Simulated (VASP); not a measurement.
In2Hg2IBr3: single point with PBE

In2Hg2IBr3:

```
In Hg I Br
1.0
     6.67449    0.00000    0.00000
     0.00000    6.67449    0.00000
     0.00000    0.00000    8.33998
In Hg I Br
2 2 1 3
Direct
  0.00000 0.50000 0.50000
  0.50000 0.00000 0.50000
  0.50000 0.50000 0.84299
  0.50000 0.50000 0.15701
  0.50000 0.50000 0.50000
  0.00000 0.50000 0.00000
  0.50000 0.00000 0.00000
  0.00000 0.00000 0.00000
```

The cell was generated, and may not be a known phase.

* Program: VASP 6.6.1
* Task: single point
* Functional: PBE
* Potentials or basis: VASP PAW PBE potentials, release 64 (In_d, Hg, I, Br)
* Cutoff: 500 eV
* k mesh: 3 × 3 × 2
* Occupations: gaussian, width 0.15 eV
* Spin: no spin polarisation
* Dipole correction: no
* Further INCAR settings: ALGO = Normal; EDIFF = 1e-06; NBANDS = 49

```
Pressure               : 0.0 GPa
Largest force          : 0.082 eV/Å
Band gap on the k mesh : zero (bands 39 and 40 overlap by 0.85 eV)
```

Forces on the atoms (eV/Å):
```
In   0.000  0.000  0.000
In   0.000  0.000  0.000
Hg   0.000  0.000 -0.082
Hg   0.000  0.000  0.082
I    0.000  0.000  0.000
Br   0.000  0.000  0.000
Br   0.000  0.000  0.000
Br   0.000  0.000  0.000
```

Stress tensor (GPa, compression positive):
```
0.00 0.00 0.00
0.00 0.00 0.00
0.00 0.00 0.10
```

Levels at points of the mesh, in eV from the Fermi level:
```csv
k point,band 35,band 36,band 37,band 38,band 39,band 40,band 41,band 42
"(0.00, 0.00, 0.00)",-1.65,-1.65,-1.02,0.38,0.38,1.39,1.39,1.87
"(0.00, 0.00, 0.50)",-1.70,-1.45,-1.24,-0.40,0.38,0.38,1.34,1.35
```

It took 3.7 min on 1 thread of Intel(R) Xeon(R) Processor (Emerald Rapids) (shared host), peak memory 0.47 GiB.

Caveat: the k points lie up to 0.38 Å⁻¹ apart, too coarse for converged energies and pressures of a metal; spin-orbit coupling is left out, which moves the levels of the heavy elements.
